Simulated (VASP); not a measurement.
Crystal: Ge.

```xyz
4
Lattice="-1.5367 -1.5636 1.8459 4.8557 -1.6214 2.0069 -1.5944 4.7699 1.8641" Properties=species:S:1:pos:R:3 pbc="T T T"
Ge    0.0764    0.0741    1.7805
Ge    1.6733   -1.5488    3.7962
Ge    0.0195    3.2563    1.9936
Ge    1.6798    1.3881    3.8633
```

```yaml
Program: VASP 6.6.1
Task: relaxation of cell and atoms
Functional: PBE
Potentials_or_basis: VASP PAW PBE potentials, release 64 (Ge_d)
Cutoff: 620 eV
k_mesh: 8 × 4 × 4
Occupations: gaussian, width 0.2 eV
Spin: no spin polarisation
```

At the start: pressure 1.3 GPa; volume 19.12 Å³/atom.

Problem. Where does the relaxation end?

Solution. Over 73 steps the energy falls by 81.7 meV/atom and the volume is 19.44 Å³/atom (+1.6 %); space group P1 (No. 1, to 0.1 Å) before, Pmma (No. 51, to 0.1 Å).

Step by step:
```
step  energy change (eV)  largest force (eV/Å)  pressure (GPa)  volume (Å³)
   1              0.0000                0.2482            1.35        76.49
   3             -0.0387                0.1826           -0.83        78.81
   5             -0.0499                0.1978            0.22        77.24
   7             -0.0663                0.1295            0.73        76.70
   9             -0.0736                0.1368           -0.24        78.02
  11             -0.0781                0.1233           -0.34        78.11
  13             -0.0840                0.0888            0.22        77.55
  15             -0.0853                0.0744            0.57        77.20
  17             -0.0897                0.0600           -0.20        78.30
  19             -0.0925                0.0710           -0.06        78.11
  21             -0.0940                0.0703            0.07        78.00
  23             -0.0970                0.0912            0.26        78.08
  25             -0.1014                0.0998           -0.32        78.97
  27             -0.1062                0.1589           -0.52        79.89
  29             -0.1133                0.1357           -0.16        79.07
  31             -0.1204                0.1552            0.56        78.46
  33             -0.1336                0.1297           -0.26        79.63
  35             -0.1407                0.1079           -0.59        79.95
  37             -0.1568                0.1587            0.25        78.97
  39             -0.1658                0.1940            0.37        78.85
  41             -0.1850                0.1604           -0.82        80.27
  43             -0.2124                0.2296            0.19        78.70
  45             -0.2229                0.2118            0.31        78.30
  47             -0.2384                0.1897           -0.06        78.44
  49             -0.2616                0.1462           -0.32        78.63
  51             -0.2678                0.1425            0.40        77.84
  53             -0.2844                0.0935           -0.66        79.08
  55             -0.2921                0.1121           -0.27        78.50
  57             -0.2960                0.1087           -0.15        78.31
  59             -0.2959                0.1153            1.56        76.39
  61             -0.3031                0.1033            0.59        77.51
  63             -0.3078                0.0876           -0.14        78.34
  65             -0.3138                0.0873           -0.18        78.27
  67             -0.3201                0.0763           -0.03        77.98
  69             -0.3230                0.0413            0.65        76.83
  71             -0.3259                0.0241           -0.14        77.88
  73             -0.3266                0.0215           -0.04        77.75
```

Final structure:
```yaml
crystal:
  lattice:
    - [-1.32776, -1.32894, 1.87838]
    - [5.01283, -2.11022, 2.07448]
    - [-2.11380, 4.99908, 2.05602]
  atoms:
    - { symbol: Ge, position: [0.75465, 0.22902, 0.22729] }
    - { symbol: Ge, position: [0.74406, 0.77059, 0.27268] }
    - { symbol: Ge, position: [0.75302, 0.27001, 0.76770] }
    - { symbol: Ge, position: [0.74827, 0.73039, 0.73234] }
```

Cost: the PBE cell relaxation behind this (4 atoms in its input) took 28 min of wall time on 8 MPI ranks of Intel Xeon Platinum 8259CL (Skylake/Cascade Lake). Command: `mpirun -np 8 vasp_std > vasp.out`. The host was shared with other jobs, which can slow a run.
